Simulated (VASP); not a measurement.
Runs of VASP 6.6.1 on As. The structure is that of space group Fd-3m (No. 227), or close to it. The cells are those of the table. This isn't the form of As at room conditions, which is rhombohedral.

```csv
task,level,potentials or basis,spin,cell,gap on the mesh (eV),pressure (GPa)
single point,PBE,"VASP PAW PBE potentials, release 64 (As)",off,"a = 4.214 Å, angles 60.0°, 2 atoms",none,(a)
single point,LDA,"VASP PAW LDA potentials, release 64 (As)",off,"a = 4.142 Å, angles 60.0°, 2 atoms",none,3.5
relaxation of cell and atoms,LDA,"VASP PAW LDA potentials, release 64 (As)",off,"relaxed from a = 4.065 Å, angles 60.0°, 2 atoms",none,0.0
single point,LDA,"VASP PAW LDA potentials, release 64 (As)",collinear,"a = 4.214 Å, angles 60.0°, 2 atoms",none,0.3
```

Alike in all rows: k mesh 13 × 13 × 13; cutoff (eV) 500; smearing fermi-dirac 0.05 eV.

Question: Estimate the missing entries.

Answer: (a) 4.1.

Caveats: the cell stands under pressure (at least some runs).

A k mesh can miss the band edges, and the runs leave out spin-orbit coupling on As.

A gap of «none» marks levels without a gap at the run's occupations.

Wall-clock times with 2 atoms in the input: PBE single point, 38 s; LDA cell relaxation, 46 s; LDA single point (2 runs), 30 to 88 s each. They ran on one MPI rank of Intel Xeon (Emerald Rapids) or Intel Xeon 8481C. Launch command: `mpirun -np 1 vasp_std > vasp.out`. Each time covers all that its run computed. The hosts were shared with other jobs, which can slow a run.
